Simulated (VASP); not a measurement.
ZnCu2SnS4: single point with LDA

The system is ZnCu2SnS4.

```
CELL_PARAMETERS angstrom
-2.65947 2.65947 5.31957
2.65947 -2.65947 5.31957
2.65947 2.65947 -5.31957
ATOMIC_POSITIONS crystal
Zn 0.25000 0.75000 0.50000
Cu 0.00000 0.00000 0.00000
Cu 0.75000 0.25000 0.50000
Sn 0.50000 0.50000 0.00000
S 0.36987 0.89993 0.00914
S 0.10007 0.10921 0.46994
S 0.89079 0.36073 0.99086
S 0.63927 0.63013 0.53006
```

```
Program                : VASP 6.6.1
Task                   : single point
Functional             : LDA
Potentials or basis    : VASP PAW LDA potentials, release 64 (Zn, Cu, Sn_d, S)
Cutoff                 : 520 eV
k mesh                 : 6 × 6 × 6
Occupations            : fermi-dirac, width 0.02 eV
Spin                   : no spin polarisation
Dipole correction      : no
Further INCAR settings : ALGO = Normal; EDIFF = 1e-06; NBANDS = 46
```

* Pressure: 0.2 GPa
* Largest force: 0.039 eV/Å
* Band gap on the k mesh: 0.18 eV

Forces on the atoms (eV/Å):
```
Zn   0.000  0.000  0.000
Cu   0.000  0.000  0.000
Cu   0.000  0.000  0.000
Sn   0.000  0.000  0.000
S   -0.028  0.019 -0.020
S    0.019  0.028  0.020
S    0.028 -0.019 -0.020
S   -0.019 -0.028  0.020
```

Levels at points of the mesh, in eV from the valence-band top:
```csv
k point,band 34,band 35,band 36,band 37,band 38,band 39
"(0.00, 0.00, 0.00)",-0.04,-0.04,0.00,0.18,1.75,2.69
"(0.50, 0.00, 0.00)",-1.39,-1.27,-0.63,1.63,2.98,3.26
"(0.50, 0.50, 0.00)",-0.87,-0.65,-0.49,0.54,2.29,3.04
"(0.50, 0.50, 0.50)",-1.36,-1.07,-1.07,1.18,1.79,1.79
```

It took 8.3 min on 1 thread of Intel Xeon 8481C (shared host), peak memory 0.42 GiB.

Caveat: semilocal functionals underestimate gaps, and a narrow one can read as zero; spin-orbit coupling is left out, which moves the levels of the heavy elements. A k mesh can miss the band edges.
